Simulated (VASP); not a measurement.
# Ta in VASP: further runs

The runs below take Ta through single point, with PBE.

Program: VASP 6.6.1. These are calculated values, not measurements. Logs are shortened: lines on timing, memory, paths and dates and some standing lists are left out, and cuts for length are marked.

## 1. The cell of the first run

The cell holds a slab with vacuum, 3 atoms: a = 4.695 Å, b = 4.695 Å, c = 17.916 Å, α = 90.00°, β = 90.00°, γ = 120.00°.

## 2. Single point, PBE

INCAR

```
SYSTEM = Ta
PREC = Accurate
ENCUT = 400
EDIFF = 1E-6
ISMEAR = -1
SIGMA = 0.08
LREAL = .False.
LASPH = .True.
NELM = 120
ALGO = Normal
ISIF = 2
LWAVE = .False.
LCHARG = .False.
LDIPOL = .True.
IDIPOL = 3
DIPOL = 0.5 0.5 0.500
GGA = PE
NBANDS = 24
GGA_COMPAT = .False.
NELMDL = -8
```

KPOINTS

```
regular mesh
0
Gamma
  9 9 1
  0 0 0
```

POSCAR

```
Ta
1.0
    4.6945593018      0.0000000000      0.0000000000
   -2.3472796509      4.0656076149      0.0000000000
    0.0000000000      0.0000000000     17.9165000000
Ta
3
Direct
    0.1666666665      0.3333333335      0.4465145032
    0.5000000005      0.9999999995      0.4999999998
    0.8333333335      0.6666666665      0.5534854968
```

Potentials or basis: VASP PAW PBE potentials, release 64 (Ta_pv).

Command:

```sh
> cat potpaw_PBE.64/Ta_pv/POTCAR > POTCAR
> mpirun -np 1 vasp_std > vasp.out
```

OUTCAR:

```text
SYSTEM = Ta
   PREC = Accurate
   ENCUT = 400
   EDIFF = 1E-6
   ISMEAR = -1
   LREAL = .False.
   LASPH = .True.
   NELM = 120
   ISIF = 2
   GGA = PE
   NELMDL = -8

 ion  position               nearest neighbor table
   1  0.167  0.333  0.447-   2 2.87   2 2.87   2 2.87   3 3.32   3 3.32   3 3.32
   2  0.500  1.000  0.500-   1 2.87   1 2.87   3 2.87   3 2.87   3 2.87   1 2.87
   3  0.833  0.667  0.553-   2 2.87   2 2.87   2 2.87   1 3.32   1 3.32   1 3.32

  LATTYP: Found a hexagonal cell.
 ALAT       =     4.6945593018
 C/A-ratio  =     3.8164391689

  Lattice vectors:

 A1 = (   4.6945593018,   0.0000000000,   0.0000000000)
 A2 = (  -2.3472796509,   4.0656076149,   0.0000000000)
 A3 = (   0.0000000000,   0.0000000000,  17.9165000000)

Analysis of symmetry for initial positions (statically):
=====================================================================
 Subroutine PRICEL returns:
 Original cell was already a primitive cell.

 Routine SETGRP: Setting up the symmetry group for a
 hexagonal supercell.

 Subroutine GETGRP returns: Found 12 space group operations
 (whereof  4 operations were pure point group operations)
 out of a pool of 24 trial point group operations.

The static configuration has the point symmetry C_2h.
 The point group associated with its full space group is D_3d.

Analysis of symmetry for dynamics (positions and initial velocities):
=====================================================================
 Subroutine PRICEL returns:
 Original cell was already a primitive cell.

 Routine SETGRP: Setting up the symmetry group for a
 hexagonal supercell.

 Subroutine GETGRP returns: Found 12 space group operations
 (whereof  4 operations were pure point group operations)
 out of a pool of 24 trial point group operations.

The dynamic configuration has the point symmetry C_2h.
 The point group associated with its full space group is D_3d.

 Subroutine INISYM returns: Found 12 space group operations
 (whereof  4 operations are pure point group operations),
 and found     1 'primitive' translations

----------------------------------------------------------------------------------------

                                     Primitive cell

  volume of cell :     341.9585

  direct lattice vectors                    reciprocal lattice vectors
     4.694559302  0.000000000  0.000000000     0.213012540  0.122982847  0.000000000
    -2.347279651  4.065607615  0.000000000     0.000000000  0.245965694  0.000000000
     0.000000000  0.000000000 17.916500000     0.000000000  0.000000000  0.055814473

  length of vectors
     4.694559302  4.694559302 17.916500000     0.245965694  0.245965694  0.055814473

  position of ions in fractional coordinates (direct lattice)
     0.166666666  0.333333334  0.446514503
     0.500000001  0.999999999  0.500000000
     0.833333334  0.666666666  0.553485497

  ion indices of the primitive-cell ions
   primitive index   ion index
                 1           1
                 2           2
                 3           3

----------------------------------------------------------------------------------------

 KPOINTS: regular mesh

Automatic generation of k-mesh.
 Grid dimensions read from file:
 generate k-points for:    9    9    1

 Generating k-lattice:

  Cartesian coordinates                     Fractional coordinates (reciprocal lattice)
     0.023668060  0.013664761  0.000000000     0.111111111  0.000000000  0.000000000
     0.000000000  0.027329522  0.000000000     0.000000000  0.111111111  0.000000000
     0.000000000  0.000000000  0.055814473     0.000000000  0.000000000  1.000000000

  Length of vectors
     0.027329522  0.027329522  0.055814473

  Shift w.r.t. Gamma in fractional coordinates (k-lattice)
     0.000000000  0.000000000  0.000000000

 Subroutine IBZKPT returns following result:
 ===========================================

 Found     12 irreducible k-points:

 Following reciprocal coordinates:
            Coordinates               Weight
  0.000000  0.000000  0.000000      1.000000
  0.111111  0.000000  0.000000      6.000000
  0.222222  0.000000  0.000000      6.000000
  0.333333  0.000000  0.000000      6.000000
  0.444444  0.000000  0.000000      6.000000
  0.111111  0.111111  0.000000      6.000000
  0.222222  0.111111  0.000000     12.000000
  0.333333  0.111111  0.000000     12.000000
  0.444444  0.111111  0.000000      6.000000
  0.222222  0.222222  0.000000      6.000000
  0.333333  0.222222  0.000000     12.000000
  0.333333  0.333333  0.000000      2.000000
   k-points           NKPTS =     12   k-points in BZ     NKDIM =     12   number of bands    NBANDS=     24
   number of dos      NEDOS =    301   number of ions     NIONS =      3
   total plane-waves  NPLWV = 122880
   dimension x,y,z NGX =    32 NGY =   32 NGZ =  120
   dimension x,y,z NGXF=    64 NGYF=   64 NGZF=  240
   ions per type =               3
   NGX,Y,Z   is equivalent  to a cutoff of  11.33, 11.33, 11.13 a.u.
   NGXF,Y,Z  is equivalent  to a cutoff of  22.66, 22.66, 22.27 a.u.
 SYSTEM =  Ta
   PREC   = accura    normal or accurate (medium, high low for compatibility)
   ISTART =      0    job   : 0-new  1-cont  2-samecut
   ICHARG =      2    charge: 1-file 2-atom 10-const
   ISPIN  =      1    spin polarized calculation?
   LNONCOLLINEAR =      F non collinear calculations
   LSORBIT =      F    spin-orbit coupling
   LASPH  =      T    aspherical Exc in radial PAW
   ENCUT  =  400.0 eV  29.40 Ry    5.42 a.u.   7.66  7.66 29.22*2*pi/ulx,y,z
   NELM   =    120;   NELMIN=  2; NELMDL= -8     # of ELM steps
   EDIFF  = 0.1E-05   stopping-criterion for ELM
   LREAL  =      F    real-space projection
   EDIFFG = 0.1E-04   stopping-criterion for IOM
   NSW    =      0    number of steps for IOM
   IBRION =     -1    ionic relax: 0-MD 1-quasi-New 2-CG
   NFREE  =      0    steps in history (QN), initial steepest desc. (CG)
   ISIF   =      2    stress and relaxation
   ISYM   =      2    0-nonsym 1-usesym 2-fastsym
   POTIM  = 0.5000    time-step for ionic-motion
   TEBEG  =    0.0;   TEEND  =   0.0 temperature during run
   PSTRESS=    0.0 pullay stress
   NELECT =      33.0000    total number of electrons
   NUPDOWN=      -1.0000    fix difference up-down
   EMIN   =  10.00;   EMAX   =-10.00  energy-range for DOS
   EFERMI =   0.00;   METHOD = LEGACY
   ISMEAR =    -1;   SIGMA  =   0.08  broadening in eV -4-tet -1-fermi 0-gaus
   EFERMI_NEDOS =   21; number of points for ismear=-14 and -15
   IALGO  =     38    algorithm
   IMIX   =      4    mixing-type and parameters
     AMIX     =   0.40;   BMIX     =  1.00
     AMIX_MAG =   1.60;   BMIX_MAG =  1.00
  volume/ion in A,a.u.               =     113.99       769.22
  Fermi-wavevector in a.u.,A,eV,Ry     =   0.750911  1.419016  7.671876  0.563867
  Thomas-Fermi vector in A             =   1.847771
   LORBIT       =      0    0 simple, 1 ext, 2 COOP (PROOUT), +10 PAW based schemes
   GGA     = PE    functional components
   LHFCALC =     F    Hartree Fock is set to
   AEXX    =    0.0000 exact exchange contribution
   IVDW    =     0    specifies the selected vdW correction
   LEPSILON=     F    determine dielectric tensor
   LRPA    =     F    only Hartree local field effects (RPA)
 non-spin polarized calculation
  energy-cutoff  :      400.00
  volume of cell :      341.96
 maximum number of plane-waves:      6257
 NGX is ok and might be reduce to    32

 dipolmoment           0.000000      0.000000     -0.000000 electrons x Angstroem

 number of electron      32.9999996 magnetization

 dipolmoment           0.000000      0.000000      0.000000 electrons x Angstroem

 Free energy of the ion-electron system (eV)
  ---------------------------------------------------
  ext. energy  EPLUGINS =         0.00000000
  ---------------------------------------------------
  free energy    TOTEN  =       -27.46625950 eV

  energy without entropy =      -27.32667450  energy(sigma->0) =      -27.39646700

 E-fermi :  -2.0500     XC(G=0):  -3.4017

 val. band max:       -2.0512785255   @ k =   0.2222   0.0000   0.0000
 cond. band min:      -2.0449307341   @ k =   0.0000   0.0000   0.0000
 fundamental gap:      0.0063477914
 Fermi energy:        -2.0499882404

 k-point     1 :       0.0000    0.0000    0.0000
  band No.  band energies     occupation
      1     -37.1275      2.00000
      2     -37.0586      2.00000
      3     -36.8112      2.00000
      4     -36.8112      2.00000
      5     -36.8025      2.00000
      6     -36.8025      2.00000
[... 16 lines left out ...]
     23       0.7033      0.00000
     24       0.7033      0.00000

 k-point     2 :       0.1111    0.0000    0.0000
  band No.  band energies     occupation
      1     -37.1283      2.00000
      2     -37.0614      2.00000
      3     -36.8404      2.00000
      4     -36.8344      2.00000
      5     -36.7760      2.00000
      6     -36.7755      2.00000
[... 16 lines left out ...]
     23       0.3770      0.00000
     24       0.6950      0.00000

 k-point     3 :       0.2222    0.0000    0.0000
  band No.  band energies     occupation
      1     -37.1303      2.00000
      2     -37.0699      2.00000
      3     -36.8716      2.00000
      4     -36.8431      2.00000
      5     -36.7559      2.00000
      6     -36.7516      2.00000
[... 16 lines left out ...]
     23       0.3155      0.00000
     24       0.7254      0.00000
[... 190 lines left out ...]
 k-point    11 :       0.3333    0.2222    0.0000
  band No.  band energies     occupation
      1     -37.1300      2.00000
      2     -37.1068      2.00000
      3     -36.8584      2.00000
      4     -36.8168      2.00000
      5     -36.7782      2.00000
      6     -36.7538      2.00000
[... 16 lines left out ...]
     23      -0.2899      0.00000
     24       0.1289      0.00000

 k-point    12 :       0.3333    0.3333    0.0000
  band No.  band energies     occupation
      1     -37.1211      2.00000
      2     -37.1211      2.00000
      3     -36.8160      2.00000
      4     -36.8136      2.00000
      5     -36.8136      2.00000
      6     -36.7623      2.00000
[... 16 lines left out ...]
     23      -0.3690      0.00000
     24      -0.3690      0.00000

------------------------ aborting loop because EDIFF is reached ----------------------------------------

 vacuum level on the upper side and lower side of the slab       (xc-potential included)        -0.100        -0.100

  FORCE on cell =-STRESS in cart. coord.  units (eV):
  Direction    XX          YY          ZZ          XY          YZ          ZX
  --------------------------------------------------------------------------------------
  -------------------------------------------------------------------------------------
  Total      -11.8947690    -11.8947690     -4.6279153      0.0000000      0.0000000      0.0000000
  in kB      -55.7305245    -55.7305245    -21.6831573      0.0000000      0.0000000      0.0000000
  external PRESSURE =     -44.3814021 kB  Pullay stress =       0.0000000 kB

 VOLUME and BASIS-vectors are now :
 -----------------------------------------------------------------------------
  energy-cutoff  :      400.00
  volume of cell :      341.96
      direct lattice vectors                 reciprocal lattice vectors
     4.694559302  0.000000000  0.000000000     0.213012540  0.122982847  0.000000000
    -2.347279651  4.065607615  0.000000000     0.000000000  0.245965694  0.000000000
     0.000000000  0.000000000 17.916500000     0.000000000  0.000000000  0.055814473

 POSITION                                       TOTAL-FORCE (eV/Angst)
 -----------------------------------------------------------------------------------
     -0.00000      1.35520      7.99998         0.000000     -0.000000      2.399173
      0.00000      4.06561      8.95825         0.000000     -0.000000      0.000000
      2.34728      2.71041      9.91652        -0.000000      0.000000     -2.399173
 -----------------------------------------------------------------------------------
    total drift:                               -0.000000      0.000000      0.000004

  FREE ENERGIE OF THE ION-ELECTRON SYSTEM (eV)
  ---------------------------------------------------
  free  energy   TOTEN  =       -27.4662595016 eV

  energy  without entropy=      -27.3266744978  energy(sigma->0) =      -27.39646700

 vacuum level on the upper side and lower side of the slab         1.514         1.514
```

It took 3.6 min on 1 thread of Intel Xeon 8481C, shared host; peak memory 0.34 GiB.

What came out:

| Item | Value |
| --- | --- |
| Free energy | -27.4663 eV |
| Largest force | 2.399 eV/Å |
| Band gap on the k mesh | zero (an odd number of electrons rules out a gap without spin polarisation) |

Forces on the atoms (eV/Å):
```
Ta   0.000  0.000  2.399
Ta   0.000  0.000  0.000
Ta   0.000  0.000 -2.399
```

Caveat: spin-orbit coupling is left out, which moves the levels of the heavy elements.

## 3. Single point, PBE

This run uses another cell than the first one.

INCAR

```
PREC = Accurate ; ENCUT = 400
EDIFF = 1E-6 ; ISMEAR = -1
SIGMA = 0.08 ; LREAL = False
LASPH = True ; NELM = 120
ALGO = Normal ; ISIF = 2
LWAVE = False ; LCHARG = False
LDIPOL = True ; IDIPOL = 3
DIPOL = 0.5 0.5 0.500 ; GGA = PE
NBANDS = 24 ; GGA_COMPAT = False
NELMDL = -8
```

KPOINTS

```
Automatic mesh
0
Gamma
  9 9 1
```

POSCAR

```
Ta
1.0
    4.6945593018      0.0000000000      0.0000000000
   -2.3472796509      4.0656076149      0.0000000000
    0.0000000000      0.0000000000     12.0447000000
Ta
3
Direct
    0.1666666667      0.3333333333      0.4566309095
    0.5000000000      1.0000000000      0.5000005928
    0.8333333333      0.6666666667      0.5433690905
```

Potentials or basis: VASP PAW PBE potentials, release 64 (Ta_pv).

Command:

```sh
> cat potpaw_PBE.64/Ta_pv/POTCAR > POTCAR
> mpirun -np 1 vasp_std > vasp.out
```

It took 52 s on 1 thread of Intel Xeon 8481C, shared host; peak memory 0.26 GiB.

The run converged. Its results:

| Property | Result |
| --- | --- |
| Free energy | -28.5606 eV |
| Largest force | 0.011 eV/Å |
| Band gap on the k mesh | zero (an odd number of electrons rules out a gap without spin polarisation) |

Forces on the atoms (eV/Å):
```
Ta   0.000  0.000 -0.011
Ta   0.000  0.000  0.000
Ta   0.000  0.000  0.011
```

Levels at points of the mesh, in eV from the Fermi level:
| k point | band 14 | band 15 | band 16 | band 17 | band 18 | band 19 |
| --- | --- | --- | --- | --- | --- | --- |
| (0.00, 0.00, 0.00) | -0.81 | -0.75 | -0.33 | 0.24 | 0.24 | 0.90 |

Caveat: spin-orbit coupling is left out, which moves the levels of the heavy elements.

The gap in the log of VASP goes by the Fermi energy; the results here count the filled bands.